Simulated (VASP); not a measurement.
# WS2 (P6_3/mmc) in VASP: relaxation of the atoms with PBE

Aim: the relaxation of the atoms of WS2 with PBE.

Program: VASP 6.6.1. These are calculated values, not measurements. Logs are shortened: lines on timing, memory, paths and dates and some standing lists are left out, and cuts for length are marked.

## (1) The cell of the first run

It takes space group P6_3/mmc (No. 194, hexagonal). The conventional cell has a = 3.180 Å, b = 3.180 Å, c = 12.500 Å, α = 90.00°, β = 90.00°, γ = 120.00°. W (site symmetry -6m2) has 6 S at 2.41 Å and 6 W at 3.18 Å within 3.2 Å. S (site symmetry 3m) has 3 W at 2.41 Å and 7 S at 3.12 to 3.18 Å within 3.2 Å.

## (2) Relaxation of the atoms, PBE

File INCAR:

```
SYSTEM = WS2
PREC = Accurate
ENCUT = 520
EDIFF = 1E-6
ISMEAR = 0
SIGMA = 0.01
LREAL = .False.
LASPH = .True.
NELM = 80
ALGO = Normal
ISIF = 2
LWAVE = .False.
LCHARG = .False.
GGA = PE
IBRION = 2
NSW = 80
EDIFFG = -0.003
```

File KPOINTS:

```
Automatic mesh
0
Gamma
  10 10 3
  0 0 0
```

File POSCAR:

```
WS2
1.0
    3.1800000000      0.0000000000      0.0000000000
   -1.5900000000      2.7539607840      0.0000000000
    0.0000000000      0.0000000000     12.5000000000
W S
2 4
Direct
    0.3333333333      0.6666666667      0.2500000000
    0.6666666667      0.3333333333      0.7500000000
    0.3333333333      0.6666666667      0.6250000000
    0.6666666667      0.3333333333      0.1250000000
    0.3333333333      0.6666666667      0.8750000000
    0.6666666667      0.3333333333      0.3750000000
```

Potentials or basis: VASP PAW PBE potentials, release 64 (W_sv, S).

Run with:

```sh
cat potpaw_PBE.64/W_sv/POTCAR potpaw_PBE.64/S/POTCAR > POTCAR
mpirun -np 1 vasp_std > vasp.out
```

OUTCAR:

```text
SYSTEM = WS2
   PREC = Accurate
   ENCUT = 520
   EDIFF = 1E-6
   ISMEAR = 0
   LREAL = .False.
   LASPH = .True.
   NELM = 80
   ISIF = 2
   GGA = PE
   IBRION = 2
   NSW = 80
   EDIFFG = -0.003

 ion  position               nearest neighbor table
   1  0.333  0.667  0.250-   4 2.41   6 2.41   4 2.41   6 2.41   4 2.41   6 2.41
   2  0.667  0.333  0.750-   3 2.41   5 2.41   3 2.41   5 2.41   3 2.41   5 2.41
   3  0.333  0.667  0.625-   2 2.41   2 2.41   2 2.41
   4  0.667  0.333  0.125-   1 2.41   1 2.41   1 2.41
   5  0.333  0.667  0.875-   2 2.41   2 2.41   2 2.41
   6  0.667  0.333  0.375-   1 2.41   1 2.41   1 2.41

  LATTYP: Found a hexagonal cell.
 ALAT       =     3.1800000000
 C/A-ratio  =     3.9308176101

  Lattice vectors:

 A1 = (   3.1800000000,   0.0000000000,   0.0000000000)
 A2 = (  -1.5900000000,   2.7539607840,   0.0000000000)
 A3 = (   0.0000000000,   0.0000000000,  12.5000000000)

Analysis of symmetry for initial positions (statically):
=====================================================================
 Subroutine PRICEL returns:
 Original cell was already a primitive cell.

 Routine SETGRP: Setting up the symmetry group for a
 hexagonal supercell.

 Subroutine GETGRP returns: Found 24 space group operations
 (whereof 12 operations were pure point group operations)
 out of a pool of 24 trial point group operations.

The static configuration has the point symmetry D_3d.
 The point group associated with its full space group is D_6h.

Analysis of symmetry for dynamics (positions and initial velocities):
=====================================================================
 Subroutine PRICEL returns:
 Original cell was already a primitive cell.

 Routine SETGRP: Setting up the symmetry group for a
 hexagonal supercell.

 Subroutine GETGRP returns: Found 24 space group operations
 (whereof 12 operations were pure point group operations)
 out of a pool of 24 trial point group operations.

The dynamic configuration has the point symmetry D_3d.
 The point group associated with its full space group is D_6h.

 Subroutine INISYM returns: Found 24 space group operations
 (whereof 12 operations are pure point group operations),
 and found     1 'primitive' translations

----------------------------------------------------------------------------------------

                                     Primitive cell

  volume of cell :     109.4699

  direct lattice vectors                    reciprocal lattice vectors
     3.180000000  0.000000000  0.000000000     0.314465409  0.181556688  0.000000000
    -1.590000000  2.753960784  0.000000000     0.000000000  0.363113377  0.000000000
     0.000000000  0.000000000 12.500000000     0.000000000  0.000000000  0.080000000

  length of vectors
     3.180000000  3.180000000 12.500000000     0.363113377  0.363113377  0.080000000

  position of ions in fractional coordinates (direct lattice)
     0.333333333  0.666666667  0.250000000
     0.666666667  0.333333333  0.750000000
     0.333333333  0.666666667  0.625000000
     0.666666667  0.333333333  0.125000000
     0.333333333  0.666666667  0.875000000
     0.666666667  0.333333333  0.375000000

  ion indices of the primitive-cell ions
   primitive index   ion index
                 1           1
                 2           2
                 3           3
                 4           4
                 5           5
                 6           6

----------------------------------------------------------------------------------------

 KPOINTS: Automatic mesh

Automatic generation of k-mesh.
[... 71 lines left out ...]
   NFREE  =      1    steps in history (QN), initial steepest desc. (CG)
   ISIF   =      2    stress and relaxation
   ISYM   =      2    0-nonsym 1-usesym 2-fastsym
   POTIM  = 0.5000    time-step for ionic-motion
   TEBEG  =    0.0;   TEEND  =   0.0 temperature during run
   PSTRESS=    0.0 pullay stress
   NELECT =      52.0000    total number of electrons
   NUPDOWN=      -1.0000    fix difference up-down
   EMIN   =  10.00;   EMAX   =-10.00  energy-range for DOS
   EFERMI =   0.00;   METHOD = LEGACY
   ISMEAR =     0;   SIGMA  =   0.01  broadening in eV -4-tet -1-fermi 0-gaus
   EFERMI_NEDOS =   21; number of points for ismear=-14 and -15
   IALGO  =     38    algorithm
   IMIX   =      4    mixing-type and parameters
     AMIX     =   0.40;   BMIX     =  1.00
     AMIX_MAG =   1.60;   BMIX_MAG =  1.00
  volume/ion in A,a.u.               =      18.24       123.12
  Fermi-wavevector in a.u.,A,eV,Ry     =   1.277353  2.413847 22.199688  1.631631
  Thomas-Fermi vector in A             =   2.409958
   LORBIT       =      0    0 simple, 1 ext, 2 COOP (PROOUT), +10 PAW based schemes
   GGA     = PE    functional components
   LHFCALC =     F    Hartree Fock is set to
   AEXX    =    0.0000 exact exchange contribution
   IVDW    =     0    specifies the selected vdW correction
   LEPSILON=     F    determine dielectric tensor
   LRPA    =     F    only Hartree local field effects (RPA)
 conjugate gradient relaxation of ions
 non-spin polarized calculation
 Gauss-broadening in eV      SIGMA  =   0.01
  energy-cutoff  :      520.00
  volume of cell :      109.47
 maximum number of plane-waves:      2976
 NGX is ok and might be reduce to    24
   NGX = 11   NGY = 11   NGZ = 47

--------------------------------------- Ionic step        1  -------------------------------------------

 number of electron      52.0000006 magnetization

 Free energy of the ion-electron system (eV)
  ---------------------------------------------------
  ext. energy  EPLUGINS =         0.00000000
  ---------------------------------------------------
  free energy    TOTEN  =       -47.28121446 eV

  energy without entropy =      -47.28121446  energy(sigma->0) =      -47.28121446

------------------------ aborting loop because EDIFF is reached ----------------------------------------

  FORCE on cell =-STRESS in cart. coord.  units (eV):
  Direction    XX          YY          ZZ          XY          YZ          ZX
  --------------------------------------------------------------------------------------
  -------------------------------------------------------------------------------------
  Total        1.1112465      1.1112465      2.3622514     -0.0000000      0.0000000      0.0000000
  in kB       16.2639532     16.2639532     34.5733775     -0.0000000      0.0000000      0.0000000
  external PRESSURE =      22.3670947 kB  Pullay stress =       0.0000000 kB

 VOLUME and BASIS-vectors are now :
 -----------------------------------------------------------------------------
  energy-cutoff  :      520.00
  volume of cell :      109.47
      direct lattice vectors                 reciprocal lattice vectors
     3.180000000  0.000000000  0.000000000     0.314465409  0.181556688  0.000000000
    -1.590000000  2.753960784  0.000000000     0.000000000  0.363113377  0.000000000
     0.000000000  0.000000000 12.500000000     0.000000000  0.000000000  0.080000000

 POSITION                                       TOTAL-FORCE (eV/Angst)
 -----------------------------------------------------------------------------------
     -0.00000      1.83597      3.12500         0.000000     -0.000000      0.000000
      1.59000      0.91799      9.37500        -0.000000      0.000000      0.000000
     -0.00000      1.83597      7.81250        -0.000000     -0.000000     -0.131943
      1.59000      0.91799      1.56250         0.000000      0.000000     -0.131943
     -0.00000      1.83597     10.93750         0.000000     -0.000000      0.131943
      1.59000      0.91799      4.68750        -0.000000     -0.000000      0.131943
 -----------------------------------------------------------------------------------
    total drift:                               -0.000000      0.000000     -0.000000

  FREE ENERGIE OF THE ION-ELECTRON SYSTEM (eV)
  ---------------------------------------------------
  free  energy   TOTEN  =       -47.2812144579 eV

  energy  without entropy=      -47.2812144579  energy(sigma->0) =      -47.28121446

--------------------------------------- Ionic step        2  -------------------------------------------

 number of electron      52.0000006 magnetization

 Free energy of the ion-electron system (eV)
  ---------------------------------------------------
  ext. energy  EPLUGINS =         0.00000000
  ---------------------------------------------------
  free energy    TOTEN  =       -47.28290253 eV

  energy without entropy =      -47.28290253  energy(sigma->0) =      -47.28290253

 E-fermi :   7.2766     XC(G=0): -10.7816

 val. band max:        7.1029180207   @ k =   0.0000   0.0000   0.0000
 cond. band min:       8.2344043968   @ k =   0.2000   0.2000   0.0000
 fundamental gap:      1.1314863761
 Fermi energy:         7.2766420027

 k-point     1 :       0.0000    0.0000    0.0000
  band No.  band energies     occupation
      1     -67.5211      2.00000
      2     -67.5211      2.00000
      3     -31.7575      2.00000
      4     -31.7574      2.00000
      5     -31.6068      2.00000
      6     -31.6068      2.00000
[... 805 lines left out ...]
     30       9.8142      0.00000
     31      10.4541      0.00000

 [... further k-points ...]
[... 5 lines left out ...]
  --------------------------------------------------------------------------------------
  -------------------------------------------------------------------------------------
  Total        0.8277182      0.8277182      1.6072045      0.0000000      0.0000000      0.0000000
  in kB       12.1142973     12.1142973     23.5226821      0.0000000      0.0000000      0.0000000
  external PRESSURE =      15.9170922 kB  Pullay stress =       0.0000000 kB

 VOLUME and BASIS-vectors are now :
 -----------------------------------------------------------------------------
  energy-cutoff  :      520.00
  volume of cell :      109.47
      direct lattice vectors                 reciprocal lattice vectors
     3.180000000  0.000000000  0.000000000     0.314465409  0.181556688  0.000000000
    -1.590000000  2.753960784  0.000000000     0.000000000  0.363113377  0.000000000
     0.000000000  0.000000000 12.500000000     0.000000000  0.000000000  0.080000000

 POSITION                                       TOTAL-FORCE (eV/Angst)
 -----------------------------------------------------------------------------------
     -0.00000      1.83597      3.12500         0.000000     -0.000000      0.000000
      1.59000      0.91799      9.37500        -0.000000      0.000000      0.000000
     -0.00000      1.83597      7.80613         0.000000     -0.000000     -0.002013
      1.59000      0.91799      1.55613        -0.000000      0.000000     -0.002013
     -0.00000      1.83597     10.94387         0.000000     -0.000000      0.002013
      1.59000      0.91799      4.69387        -0.000000      0.000000      0.002013
 -----------------------------------------------------------------------------------
    total drift:                               -0.000000      0.000000     -0.000000

  FREE ENERGIE OF THE ION-ELECTRON SYSTEM (eV)
  ---------------------------------------------------
  free  energy   TOTEN  =       -47.2829025348 eV

  energy  without entropy=      -47.2829025348  energy(sigma->0) =      -47.28290253

 reached required accuracy - stopping structural energy minimisation
```

It took 98 s on 1 thread of Intel Xeon Platinum 8259CL at 2.50GHz (Skylake/Cascade Lake), shared host; peak memory 0.27 GiB.

Results:

```yaml
Free_energy: -47.2829 eV
Energy_gained_by_relaxing: 0.3 meV/atom
Ionic_steps: 2
Pressure_after_relaxing: 1.6 GPa
Band_gap_on_the_k_mesh: 1.13 eV (least direct gap 2.09 eV)
```

Forces in eV/Å, atoms in the order of the input:
```
W    0.000  0.000  0.000
W    0.000  0.000  0.000
S    0.000  0.000 -0.002
S    0.000  0.000 -0.002
S    0.000  0.000  0.002
S    0.000  0.000  0.002
```

Stress tensor (GPa, compression positive):
```
1.21 0.00 0.00
0.00 1.21 0.00
0.00 0.00 2.35
```

The path:
```
step  energy change (eV)  largest force (eV/Å)  pressure (GPa)
   1              0.0000                0.1319            2.24
   2             -0.0017                0.0020            1.59
```

Final structure:
```
CELL_PARAMETERS angstrom
3.18000 0.00000 0.00000
-1.59000 2.75396 0.00000
0.00000 0.00000 12.50000
ATOMIC_POSITIONS crystal
W 0.33333 0.66667 0.25000
W 0.66667 0.33333 0.75000
S 0.33333 0.66667 0.62449
S 0.66667 0.33333 0.12449
S 0.33333 0.66667 0.87551
S 0.66667 0.33333 0.37551
```

Levels at points of the mesh, in eV from the valence-band top:
| k point | band 22 | band 23 | band 24 | band 25 | band 26 | band 27 | band 28 | band 29 | band 30 | band 31 |
| --- | --- | --- | --- | --- | --- | --- | --- | --- | --- | --- |
| (0.00, 0.00, 0.00) | -2.20 | -2.20 | -1.56 | -1.09 | 0.00 | 2.27 | 2.27 | 2.28 | 2.28 | 2.35 |
| (0.50, 0.00, 0.00) | -2.70 | -1.97 | -1.80 | -1.64 | -1.48 | 2.24 | 2.28 | 2.58 | 2.81 | 3.14 |

Caveat: spin-orbit coupling is left out, which moves the levels of the heavy elements; this functional lacks dispersion, which binds layers or chains, so the pressure and a relaxed spacing across them are unreliable. PBE gaps usually lie below the measured ones, often by a third to a half.
